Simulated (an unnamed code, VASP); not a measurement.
## Tl: VASP beside the unnamed code

The input INCAR:

```
  PREC = Accurate
  ENCUT = 520
  EDIFF = 1E-6
  ISMEAR = -1
  SIGMA = 0.1
  LREAL = False
  LASPH = True
  NELM = 100
  ALGO = Normal
  ISIF = 2
  LWAVE = False
  LCHARG = False
  GGA = PE
  NBANDS = 20
```

The input KPOINTS:

```
regular mesh
0
Gamma
  14 14 8
```

Contents of POSCAR:

```
Tl
1.0
    2.6084390546      0.0000000000      0.0000000000
   -1.3042195274      2.2589744855      0.0000000000
    0.0000000000      0.0000000000      4.2739893651
Tl
2
Direct
    0.3333333333      0.6666666667      0.2500000000
    0.6666666667      0.3333333333      0.7500000000
```

Input for the unnamed code:

```yaml
crystal:
  lattice:
    - [2.6084390546, 0.0, 0.0]
    - [-1.3042195274, 2.2589744855, 0.0]
    - [0.0, 0.0, 4.2739893651]
  atoms:
    - { symbol: Tl, position: [0.3333333333, 0.6666666667, 0.25] }
    - { symbol: Tl, position: [0.6666666667, 0.3333333333, 0.75] }
kpoints:
  mp_grid: { grid: [14, 14, 8] }
  band_path:
    path:
      - [0.0, 0.0, 0.0]
      - [0.5, 0.0, 0.0]
      - [0.3333333333, 0.3333333333, 0.0]
      - [0.0, 0.0, 0.0]
      - [0.0, 0.0, 0.5]
      - [0.5, 0.0, 0.5]
      - [0.3333333333, 0.3333333333, 0.5]
      - [0.0, 0.0, 0.5]
      - [0.5, 0.0, 0.5]
    npoints: 8
scf:
  occupations: { method: fermi_dirac, width: 0.1 }
hamiltonian:
  xc: pbe
  pseudopotentials: { kind: paw }
output:
  forces: true
  stress: true
  eigenvalues: true
  populations: true
  dos: { projected: true, de: 0.2, e_range: [-14, 8] }
```

Change from the starting cell: volume scaled by 0.4, PAW files.

Alike in both runs: task single point; functional PBE; k mesh 14 × 14 × 8; occupations fermi-dirac, width 0.1 eV; no spin polarisation.

|  | VASP | unnamed code |
| --- | --- | --- |
| version | VASP 6.6.1 | unnamed code |
| potentials or method | VASP PAW PBE potentials, release 64 (Tl_d) | PAW with the unnamed code's default frozen-core files, scalar-relativistic |
| plane-wave cutoff (eV) | 520 | 420 |
| valence electrons in the cell | 26 | 26 |

The unnamed code gave:

```
pressure (GPa)                                                : 294.7
traceless stress, the component that is largest in VASP (GPa) : -0.50
```

Problem. What did VASP give for the same quantities?

Solution. Pressure (GPa): 295.3; traceless stress, the component that is largest in VASP (GPa): -0.53.

Both programs put the cell under a high pressure, so it lies far from rest at this level. With one functional, cell and mesh, what is left measures potentials, basis and numerics.

Spin-orbit coupling is off throughout. Noted on VASP's run: the cell as given lies far from equilibrium.

Run times:

- unnamed code: 3 s of wall time on 1 thread of an Intel Xeon Platinum 8488C (Sapphire Rapids), started by `dft run input.yaml --threads 1 --pin off --max-ram 2048MiB --backend cpu --events-out ev --progress --plain --runs-dir out`.

Each run was timed once on a host shared with other jobs, which can slow it. A run may also have computed things that aren't shown. The unnamed code was a development build.
